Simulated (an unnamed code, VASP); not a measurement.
## Sr: VASP beside the unnamed code

```
Sr
1.0
     4.39453    0.00000    0.00000
    -2.19727    3.80578    0.00000
     0.00000    0.00000    7.18827
Sr
2
Direct
  0.33333 0.66667 0.25000
  0.66667 0.33333 0.75000
```

Change from the starting cell: volume scaled by 1.06.

Alike in both runs: task single point; functional LDA; k mesh 10 × 10 × 5; occupations fermi-dirac, width 0.08 eV; no spin polarisation.

|  | VASP | unnamed code |
| --- | --- | --- |
| version | VASP 6.6.1 | unnamed code |
| potentials or method | VASP PAW LDA potentials, release 64 (Sr_sv), cutoff 520 eV | all-electron LAPW, scalar-relativistic |

|  | VASP | unnamed code | unnamed code less VASP |
| --- | --- | --- | --- |
| pressure (GPa) | -2.0 | -2.0 | +0.01 |

LDA's correlation is that of Perdew and Zunger in VASP and of Perdew and Wang (1992) in the unnamed code. The unnamed code ran all-electron here, and VASP with PAW potentials.

Cost of the runs:

|  | VASP | unnamed code |
| --- | --- | --- |
| wall time | not given | 5.2 s |
| run on | 1 core | 1 thread |
| processor | Intel Xeon 6975P-C (Granite Rapids) | Arm Neoverse V2 |
| launch command | `mpirun -np 1 vasp_std > vasp.out` | `dft run input.yaml --threads 1 --pin off --max-ram 3072MiB --backend cpu --events-out ev --progress --plain --runs-dir out` |

Each run was timed once on a shared host, so it is rough. A run may also have computed things that aren't shown. The unnamed code was a development build.
